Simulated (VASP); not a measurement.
# SnGeTe2 (R-3m) in VASP: further runs, part 3 of 3

VASP 6.6.1. Earlier steps stand in the parts before.

## (5) Single point, PBE (volume changed by +3%)

INCAR

```
SYSTEM = SnGeTe2
  ALGO = Normal
  EDIFF = 1E-7
  ENCUT = 520
  GGA = PE
  ISIF = 2
  ISMEAR = 0
  LASPH = .TRUE.
  LCHARG = .FALSE.
  LREAL = .FALSE.
  LWAVE = .FALSE.
  NBANDS = 28
  NELM = 80
  PREC = Accurate
  SIGMA = 0.01
```

KPOINTS

```
k-points
0
G
  6 6 6
  0 0 0
```

POSCAR

```
SnGeTe2
1.0
    2.2152572038      1.2789793429      7.2639291495
   -2.2152572038      1.2789793429      7.2639291495
    0.0000000000     -2.5579586858      7.2639291495
Ge Sn Te
1 1 2
Direct
    1.0000000000      0.0000000000      0.0000000000
    0.5000000000      0.5000000000      0.5000000000
    0.2561335881      0.2561335881      0.2561335881
    0.7438664119      0.7438664119      0.7438664119
```

Potentials or basis: VASP PAW PBE potentials, release 64 (Ge_d, Sn_d, Te).

On the command line:

```
> cat potpaw_PBE.64/Ge_d/POTCAR potpaw_PBE.64/Sn_d/POTCAR potpaw_PBE.64/Te/POTCAR > POTCAR
> mpirun -np 1 vasp_std > vasp.out
```

OUTCAR:

```text
SYSTEM = SnGeTe2
   EDIFF = 1E-7
   ENCUT = 520
   GGA = PE
   ISIF = 2
   ISMEAR = 0
   LASPH = .TRUE.
   LREAL = .FALSE.
   NELM = 80
   PREC = Accurate

 ion  position               nearest neighbor table
   1  0.000  0.000  0.000-   4 3.06   3 3.06   4 3.06   4 3.06   3 3.06   3 3.06
   2  0.500  0.500  0.500-   3 3.22   4 3.22   3 3.22   3 3.22   4 3.22   4 3.22
   3  0.256  0.256  0.256-   1 3.06   1 3.06   1 3.06   2 3.22   2 3.22   2 3.22
   4  0.744  0.744  0.744-   1 3.06   1 3.06   1 3.06   2 3.22   2 3.22   2 3.22

  LATTYP: Found a trigonal (rhomboedric) cell.
 ALAT       =     7.7011570123
 COS(alpha) =     0.8345120581

  Lattice vectors:

 A1 = (   2.2152572038,   1.2789793429,   7.2639291495)
 A2 = (  -2.2152572038,   1.2789793429,   7.2639291495)
 A3 = (   0.0000000000,  -2.5579586858,   7.2639291495)

Analysis of symmetry for initial positions (statically):
=====================================================================
 Subroutine PRICEL returns:
 Original cell was already a primitive cell.

 Routine SETGRP: Setting up the symmetry group for a
 trigonal (rhombohedral) supercell.

 Subroutine GETGRP returns: Found 12 space group operations
 (whereof 12 operations were pure point group operations)
 out of a pool of 12 trial point group operations.

The static configuration has the point symmetry D_3d.

Analysis of symmetry for dynamics (positions and initial velocities):
=====================================================================
 Subroutine PRICEL returns:
 Original cell was already a primitive cell.

 Routine SETGRP: Setting up the symmetry group for a
 trigonal (rhombohedral) supercell.

 Subroutine GETGRP returns: Found 12 space group operations
 (whereof 12 operations were pure point group operations)
 out of a pool of 12 trial point group operations.

The dynamic configuration has the point symmetry D_3d.

 Subroutine INISYM returns: Found 12 space group operations
 (whereof 12 operations are pure point group operations),
 and found     1 'primitive' translations

----------------------------------------------------------------------------------------

                                     Primitive cell

  volume of cell :     123.4840

  direct lattice vectors                    reciprocal lattice vectors
     2.215257204  1.278979343  7.263929150     0.225707425  0.130312243  0.045888847
    -2.215257204  1.278979343  7.263929150    -0.225707425  0.130312243  0.045888847
     0.000000000 -2.557958686  7.263929150     0.000000000 -0.260624486  0.045888847

  length of vectors
     7.701157012  7.701157012  7.701157012     0.264633537  0.264633537  0.264633537

  position of ions in fractional coordinates (direct lattice)
     0.000000000  0.000000000  0.000000000
     0.500000000  0.500000000  0.500000000
     0.256133588  0.256133588  0.256133588
     0.743866412  0.743866412  0.743866412

  ion indices of the primitive-cell ions
   primitive index   ion index
                 1           1
                 2           2
                 3           3
                 4           4

----------------------------------------------------------------------------------------

 KPOINTS: k-points

Automatic generation of k-mesh.
 Grid dimensions read from file:
 generate k-points for:    6    6    6

 Generating k-lattice:

  Cartesian coordinates                     Fractional coordinates (reciprocal lattice)
     0.037617904  0.021718707  0.007648141     0.166666667  0.000000000  0.000000000
    -0.037617904  0.021718707  0.007648141     0.000000000  0.166666667  0.000000000
     0.000000000 -0.043437414  0.007648141     0.000000000  0.000000000  0.166666667

  Length of vectors
     0.044105589  0.044105589  0.044105589

  Shift w.r.t. Gamma in fractional coordinates (k-lattice)
     0.000000000  0.000000000  0.000000000

 Subroutine IBZKPT returns following result:
 ===========================================

 Found     32 irreducible k-points:

 Following reciprocal coordinates:
            Coordinates               Weight
  0.000000  0.000000  0.000000      1.000000
  0.166667  0.000000  0.000000      6.000000
  0.333333  0.000000  0.000000      6.000000
  0.500000  0.000000  0.000000      3.000000
  0.166667  0.166667  0.000000      6.000000
  0.333333  0.166667  0.000000     12.000000
[... 16 lines left out ...]
  0.500000  0.500000  0.166667      6.000000
 -0.333333  0.500000  0.166667     12.000000
 [... further k-points ...]
   k-points           NKPTS =     32   k-points in BZ     NKDIM =     32   number of bands    NBANDS=     28
   number of dos      NEDOS =    301   number of ions     NIONS =      4
   total plane-waves  NPLWV = 216000
   dimension x,y,z NGX =    60 NGY =   60 NGZ =   60
   dimension x,y,z NGXF=   120 NGYF=  120 NGZF=  120
   ions per type =               1   1   2
   NGX,Y,Z   is equivalent  to a cutoff of  12.95, 12.95, 12.95 a.u.
   NGXF,Y,Z  is equivalent  to a cutoff of  25.90, 25.90, 25.90 a.u.
 SYSTEM =  SnGeTe2
   PREC   = accura    normal or accurate (medium, high low for compatibility)
   ISTART =      0    job   : 0-new  1-cont  2-samecut
   ICHARG =      2    charge: 1-file 2-atom 10-const
   ISPIN  =      1    spin polarized calculation?
   LNONCOLLINEAR =      F non collinear calculations
   LSORBIT =      F    spin-orbit coupling
   LASPH  =      T    aspherical Exc in radial PAW
   ENCUT  =  520.0 eV  38.22 Ry    6.18 a.u.  14.32 14.32 14.32*2*pi/ulx,y,z
   NELM   =     80;   NELMIN=  2; NELMDL= -5     # of ELM steps
   EDIFF  = 0.1E-06   stopping-criterion for ELM
   LREAL  =      F    real-space projection
   EDIFFG = 0.1E-05   stopping-criterion for IOM
   NSW    =      0    number of steps for IOM
   IBRION =     -1    ionic relax: 0-MD 1-quasi-New 2-CG
   NFREE  =      0    steps in history (QN), initial steepest desc. (CG)
   ISIF   =      2    stress and relaxation
   ISYM   =      2    0-nonsym 1-usesym 2-fastsym
   POTIM  = 0.5000    time-step for ionic-motion
   TEBEG  =    0.0;   TEEND  =   0.0 temperature during run
   PSTRESS=    0.0 pullay stress
   NELECT =      40.0000    total number of electrons
   NUPDOWN=      -1.0000    fix difference up-down
   EMIN   =  10.00;   EMAX   =-10.00  energy-range for DOS
   EFERMI =   0.00;   METHOD = LEGACY
   ISMEAR =     0;   SIGMA  =   0.01  broadening in eV -4-tet -1-fermi 0-gaus
   EFERMI_NEDOS =   21; number of points for ismear=-14 and -15
   IALGO  =     38    algorithm
   IMIX   =      4    mixing-type and parameters
     AMIX     =   0.40;   BMIX     =  1.00
     AMIX_MAG =   1.60;   BMIX_MAG =  1.00
  volume/ion in A,a.u.               =      30.87       208.33
  Fermi-wavevector in a.u.,A,eV,Ry     =   1.124324  2.124663 17.199172  1.264103
  Thomas-Fermi vector in A             =   2.260995
   LORBIT       =      0    0 simple, 1 ext, 2 COOP (PROOUT), +10 PAW based schemes
   GGA     = PE    functional components
   LHFCALC =     F    Hartree Fock is set to
   AEXX    =    0.0000 exact exchange contribution
   IVDW    =     0    specifies the selected vdW correction
   LEPSILON=     F    determine dielectric tensor
   LRPA    =     F    only Hartree local field effects (RPA)
 non-spin polarized calculation
 Gauss-broadening in eV      SIGMA  =   0.01
  energy-cutoff  :      520.00
  volume of cell :      123.48
 maximum number of plane-waves:      3345
 NGX is ok and might be reduce to    60
   NGX = 29   NGY = 29   NGZ = 29

 number of electron      40.0000004 magnetization

 Free energy of the ion-electron system (eV)
  ---------------------------------------------------
  ext. energy  EPLUGINS =         0.00000000
  ---------------------------------------------------
  free energy    TOTEN  =       -15.33163290 eV

  energy without entropy =      -15.33163290  energy(sigma->0) =      -15.33163290

 E-fermi :   5.8631     XC(G=0):  -9.3829

 val. band max:        5.7353570832   @ k =   0.0000   0.0000   0.0000
 cond. band min:       6.0709585561   @ k =   0.5000   0.5000   0.0000
 fundamental gap:      0.3356014729
 Fermi energy:         5.8630886552

 k-point     1 :       0.0000    0.0000    0.0000
  band No.  band energies     occupation
      1     -19.2362      2.00000
      2     -19.2362      2.00000
      3     -19.2320      2.00000
      4     -19.2320      2.00000
      5     -19.2313      2.00000
      6     -15.9492      2.00000
[... 20 lines left out ...]
     27      10.9667      0.00000
[... 691 lines left out ...]
      6     -15.9519      2.00000
[... 20 lines left out ...]
     27      10.8468      0.00000
     28      11.8936      0.00000

 [... further k-points ...]
[... 5 lines left out ...]
  --------------------------------------------------------------------------------------
  -------------------------------------------------------------------------------------
  Total       -0.9697083     -0.9697083     -0.9732354      0.0000000      0.0000000      0.0000000
  in kB      -12.5817529    -12.5817529    -12.6275167      0.0000000      0.0000000      0.0000000
  external PRESSURE =     -12.5970075 kB  Pullay stress =       0.0000000 kB

 VOLUME and BASIS-vectors are now :
 -----------------------------------------------------------------------------
  energy-cutoff  :      520.00
  volume of cell :      123.48
      direct lattice vectors                 reciprocal lattice vectors
     2.215257204  1.278979343  7.263929150     0.225707425  0.130312243  0.045888847
    -2.215257204  1.278979343  7.263929150    -0.225707425  0.130312243  0.045888847
     0.000000000 -2.557958686  7.263929150     0.000000000 -0.260624486  0.045888847

 POSITION                                       TOTAL-FORCE (eV/Angst)
 -----------------------------------------------------------------------------------
      0.00000      0.00000      0.00000         0.000000      0.000000      0.000000
      0.00000      0.00000     10.89589         0.000000      0.000000      0.000000
      0.00000      0.00000      5.58161         0.000000     -0.000000     -0.006174
      0.00000      0.00000     16.21018         0.000000      0.000000      0.006174
 -----------------------------------------------------------------------------------
    total drift:                                0.000000      0.000000      0.000000

  FREE ENERGIE OF THE ION-ELECTRON SYSTEM (eV)
  ---------------------------------------------------
  free  energy   TOTEN  =       -15.3316328958 eV

  energy  without entropy=      -15.3316328958  energy(sigma->0) =      -15.33163290
```

stdout:

```text
POSCAR found type information on POSCAR GeSnTe
 POSCAR found :  3 types and       4 ions
 scaLAPACK will be used
 LDA part: xc-table for (Slater+PW92), standard interpolation
 POSCAR, INCAR and KPOINTS ok, starting setup
 FFT: planning ... GRIDC
 FFT: planning ... GRID_SOFT
 FFT: planning ... GRID
 WAVECAR not read
 entering main loop
```

Run time: 3.1 min. Hardware: 1 thread of Intel Xeon Platinum 8559C (Emerald Rapids), shared host; peak memory 0.52 GiB.

What came out:

| Property | Result |
| --- | --- |
| Free energy | -15.3316 eV |
| Pressure | -1.3 GPa |
| Largest force | 0.006 eV/Å |
| Band gap on the k mesh | 0.34 eV, indirect (least direct gap 0.36 eV) |

Forces on the atoms (eV/Å):
```
Ge   0.000  0.000  0.000
Sn   0.000  0.000  0.000
Te   0.000  0.000 -0.006
Te   0.000  0.000  0.006
```

Caveat: spin-orbit coupling is left out, which moves the levels of the heavy elements. A k mesh can miss the band edges.

## (6) Single point, PBE (volume changed by +6%)

INCAR

```
  ALGO = Normal
  EDIFF = 1E-6
  ENCUT = 520
  GGA = PE
  ISIF = 2
  ISMEAR = 0
  LASPH = T
  LCHARG = F
  LREAL = F
  LWAVE = F
  NBANDS = 28
  NELM = 80
  PREC = Accurate
  SIGMA = 0.01
```

KPOINTS

```
k-points
0
Gamma
  6 6 6
```

POSCAR

```
SnGeTe2
1.0
    2.2365590606      1.2912779757      7.3337789070
   -2.2365590606      1.2912779757      7.3337789070
    0.0000000000     -2.5825559514      7.3337789070
Ge Sn Te
1 1 2
Direct
    1.0000000000      0.0000000000      0.0000000000
    0.5000000000      0.5000000000      0.5000000000
    0.2561335881      0.2561335881      0.2561335881
    0.7438664119      0.7438664119      0.7438664119
```

Potentials or basis: VASP PAW PBE potentials, release 64 (Ge_d, Sn_d, Te).

On the command line:

```
> cat potpaw_PBE.64/Ge_d/POTCAR potpaw_PBE.64/Sn_d/POTCAR potpaw_PBE.64/Te/POTCAR > POTCAR
> mpirun -np 1 vasp_std > vasp.out
```

OUTCAR:

```text
EDIFF = 1E-6
   ENCUT = 520
   GGA = PE
   ISIF = 2
   ISMEAR = 0
   LASPH = T
   LREAL = F
   NELM = 80
   PREC = Accurate

 ion  position               nearest neighbor table
   1  0.000  0.000  0.000-   4 3.09   4 3.09   3 3.09   3 3.09   4 3.09   3 3.09
   2  0.500  0.500  0.500-   3 3.25   3 3.25   4 3.25   4 3.25   3 3.25   4 3.25
   3  0.256  0.256  0.256-   1 3.09   1 3.09   1 3.09   2 3.25   2 3.25   2 3.25
   4  0.744  0.744  0.744-   1 3.09   1 3.09   1 3.09   2 3.25   2 3.25   2 3.25

  LATTYP: Found a trigonal (rhomboedric) cell.
 ALAT       =     7.7752111418
 COS(alpha) =     0.8345120581

  Lattice vectors:

 A1 = (   2.2365590606,   1.2912779757,   7.3337789070)
 A2 = (  -2.2365590606,   1.2912779757,   7.3337789070)
 A3 = (   0.0000000000,  -2.5825559514,   7.3337789070)

Analysis of symmetry for initial positions (statically):
=====================================================================
 Subroutine PRICEL returns:
 Original cell was already a primitive cell.

 Routine SETGRP: Setting up the symmetry group for a
 trigonal (rhombohedral) supercell.

 Subroutine GETGRP returns: Found 12 space group operations
 (whereof 12 operations were pure point group operations)
 out of a pool of 12 trial point group operations.

The static configuration has the point symmetry D_3d.

Analysis of symmetry for dynamics (positions and initial velocities):
=====================================================================
 Subroutine PRICEL returns:
 Original cell was already a primitive cell.

 Routine SETGRP: Setting up the symmetry group for a
 trigonal (rhombohedral) supercell.

 Subroutine GETGRP returns: Found 12 space group operations
[... 122 lines left out ...]
   ISMEAR =     0;   SIGMA  =   0.01  broadening in eV -4-tet -1-fermi 0-gaus
   EFERMI_NEDOS =   21; number of points for ismear=-14 and -15
   IALGO  =     38    algorithm
   IMIX   =      4    mixing-type and parameters
     AMIX     =   0.40;   BMIX     =  1.00
     AMIX_MAG =   1.60;   BMIX_MAG =  1.00
  volume/ion in A,a.u.               =      31.77       214.40
  Fermi-wavevector in a.u.,A,eV,Ry     =   1.113615  2.104427 16.873109  1.240139
  Thomas-Fermi vector in A             =   2.250202
   LORBIT       =      0    0 simple, 1 ext, 2 COOP (PROOUT), +10 PAW based schemes
   GGA     = PE    functional components
   LHFCALC =     F    Hartree Fock is set to
   AEXX    =    0.0000 exact exchange contribution
   IVDW    =     0    specifies the selected vdW correction
   LEPSILON=     F    determine dielectric tensor
   LRPA    =     F    only Hartree local field effects (RPA)
 non-spin polarized calculation
 Gauss-broadening in eV      SIGMA  =   0.01
  energy-cutoff  :      520.00
  volume of cell :      127.08
 maximum number of plane-waves:      3446
 NGX is ok and might be reduce to    60
   NGX = 29   NGY = 29   NGZ = 29

 number of electron      40.0000004 magnetization

 Free energy of the ion-electron system (eV)
  ---------------------------------------------------
  ext. energy  EPLUGINS =         0.00000000
  ---------------------------------------------------
  free energy    TOTEN  =       -15.29205374 eV

  energy without entropy =      -15.29205374  energy(sigma->0) =      -15.29205374

 E-fermi :   5.4775     XC(G=0):  -9.2563

 val. band max:        5.3560003097   @ k =   0.0000   0.0000   0.0000
 cond. band min:       5.7500861431   @ k =   0.5000   0.5000   0.0000
 fundamental gap:      0.3940858334
 Fermi energy:         5.4775303388

 k-point     1 :       0.0000    0.0000    0.0000
  band No.  band energies     occupation
      1     -19.5740      2.00000
      2     -19.5740      2.00000
      3     -19.5707      2.00000
      4     -19.5707      2.00000
      5     -19.5705      2.00000
      6     -16.2766      2.00000
[... 733 lines left out ...]
     27      10.3740      0.00000
     28      11.5504      0.00000

 [... further k-points ...]

------------------------ aborting loop because EDIFF is reached ----------------------------------------

  FORCE on cell =-STRESS in cart. coord.  units (eV):
  Direction    XX          YY          ZZ          XY          YZ          ZX
  --------------------------------------------------------------------------------------
  -------------------------------------------------------------------------------------
  Total       -1.8265312     -1.8265312     -1.8383343      0.0000000     -0.0000000      0.0000000
  in kB      -23.0281204    -23.0281204    -23.1769293      0.0000000     -0.0000000      0.0000000
  external PRESSURE =     -23.0777233 kB  Pullay stress =       0.0000000 kB

 VOLUME and BASIS-vectors are now :
 -----------------------------------------------------------------------------
  energy-cutoff  :      520.00
  volume of cell :      127.08
      direct lattice vectors                 reciprocal lattice vectors
     2.236559061  1.291277976  7.333778907     0.223557700  0.129071098  0.045451784
    -2.236559061  1.291277976  7.333778907    -0.223557700  0.129071098  0.045451784
     0.000000000 -2.582555951  7.333778907     0.000000000 -0.258142197  0.045451784

 POSITION                                       TOTAL-FORCE (eV/Angst)
 -----------------------------------------------------------------------------------
      0.00000      0.00000      0.00000        -0.000000     -0.000000     -0.000000
      0.00000      0.00000     11.00067         0.000000      0.000000     -0.000000
      0.00000      0.00000      5.63528         0.000000      0.000000     -0.010475
      0.00000      0.00000     16.36606         0.000000     -0.000000      0.010475
 -----------------------------------------------------------------------------------
    total drift:                                0.000000      0.000000      0.000000

  FREE ENERGIE OF THE ION-ELECTRON SYSTEM (eV)
  ---------------------------------------------------
  free  energy   TOTEN  =       -15.2920537449 eV

  energy  without entropy=      -15.2920537449  energy(sigma->0) =      -15.29205374
```

stdout:

```text
POSCAR found type information on POSCAR GeSnTe
 POSCAR found :  3 types and       4 ions
 scaLAPACK will be used
 LDA part: xc-table for (Slater+PW92), standard interpolation
 POSCAR, INCAR and KPOINTS ok, starting setup
 FFT: planning ... GRIDC
 FFT: planning ... GRID_SOFT
 FFT: planning ... GRID
 WAVECAR not read
 entering main loop
```

Run time: 3.2 min. Hardware: 1 thread of Intel Xeon Platinum 8559C (Emerald Rapids), shared host; peak memory 0.53 GiB.

What came out:

```
Free energy            : -15.2921 eV
Pressure               : -2.3 GPa
Largest force          : 0.010 eV/Å
Band gap on the k mesh : 0.39 eV, indirect (least direct gap 0.42 eV)
```

Forces in eV/Å, atoms in the order of the input:
```
Ge   0.000  0.000  0.000
Sn   0.000  0.000  0.000
Te   0.000  0.000 -0.010
Te   0.000  0.000  0.010
```

Caveat: spin-orbit coupling is left out, which moves the levels of the heavy elements.

## (7) The runs side by side

```tsv
cell	gap on the mesh (eV)	pressure (GPa)	largest force (eV/Å)
a = 7.470 Å, angles 33.4°, 4 atoms	0.12	3.1	0.01
a = 7.549 Å, angles 33.4°, 4 atoms	0.20	1.5	0.01
a = 7.626 Å, angles 33.4°, 4 atoms	0.27	0.0	-
a = 7.701 Å, angles 33.4°, 4 atoms	0.34	-1.3	0.01
a = 7.775 Å, angles 33.4°, 4 atoms	0.39	-2.3	0.01
```

Alike in all rows: task single point; level PBE; potentials or basis VASP PAW PBE potentials, release 64 (Ge_d, Sn_d, Te); no spin polarisation; k mesh 6 × 6 × 6; cutoff (eV) 520; smearing gaussian 0.01 eV.

Caveats: spin-orbit coupling is left out, which moves the levels of the heavy elements.

Total energies depend on the potentials used, so only differences within one code and one set of settings carry meaning.
